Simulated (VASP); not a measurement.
# Rh: relaxation of the atoms with PBE

Rh, a slab with vacuum:

```
Rh
1.0
     2.70829    0.00000    0.00000
    -1.35415    2.34545    0.00000
     0.00000    0.00000   18.42262
Rh
3
Direct
  0.66667 0.33333 0.37997
  0.33333 0.66667 0.50000
  0.00000 0.00000 0.62003
```

```json
{"Program": "VASP 6.6.1", "Task": "relaxation of the atoms", "Functional": "PBE", "Potentials or basis": "VASP PAW PBE potentials, release 64 (Rh_pv)", "Cutoff": "520 eV", "k mesh": "12 × 12 × 1", "Occupations": "gaussian, width 0.1 eV", "Spin": "no spin polarisation", "Dipole correction": "yes", "Atoms held fixed (from 0)": "[0]", "Further INCAR settings": "ALGO = Normal; EDIFF = 1e-06; IBRION = 2; EDIFFG = -0.03; NSW = 70"}
```

- Energy gained by relaxing: 10.4 meV/atom
- Ionic steps: 5
- Band gap on the k mesh: zero (an odd number of electrons rules out a gap without spin polarisation)

The path:
| step | energy change (eV) | largest force on free atoms (eV/Å) | pressure (GPa) |
| --- | --- | --- | --- |
| 1 | 0.0000 | 0.4883 | -3.33 |
| 2 | -0.0097 | 0.3318 | -3.02 |
| 3 | -0.0172 | 0.4373 | -2.40 |
| 4 | -0.0247 | 0.3029 | -2.18 |
| 5 | -0.0313 | 0.0269 | -1.71 |

Final structure:
```
Rh
1.0
     2.70829    0.00000    0.00000
    -1.35415    2.34545    0.00000
     0.00000    0.00000   18.42262
Rh
3
Direct
  0.66667 0.33333 0.37997
  0.33333 0.66667 0.49693
  0.00000 0.00000 0.61369
```

Levels at points of the mesh, in eV from the Fermi level:
```csv
k point,band 19,band 20,band 21,band 22,band 23,band 24,band 25,band 26,band 27
"(0.00, 0.00, 0.00)",-2.31,-2.31,-0.95,-0.95,-0.36,-0.36,-0.27,0.42,0.42
"(0.50, 0.00, 0.00)",-0.78,0.26,0.27,0.53,0.96,1.02,2.00,3.89,4.03
```

It took 5.3 min on 1 thread of Intel Xeon 8481C, on a shared host, peak memory 0.25 GiB.
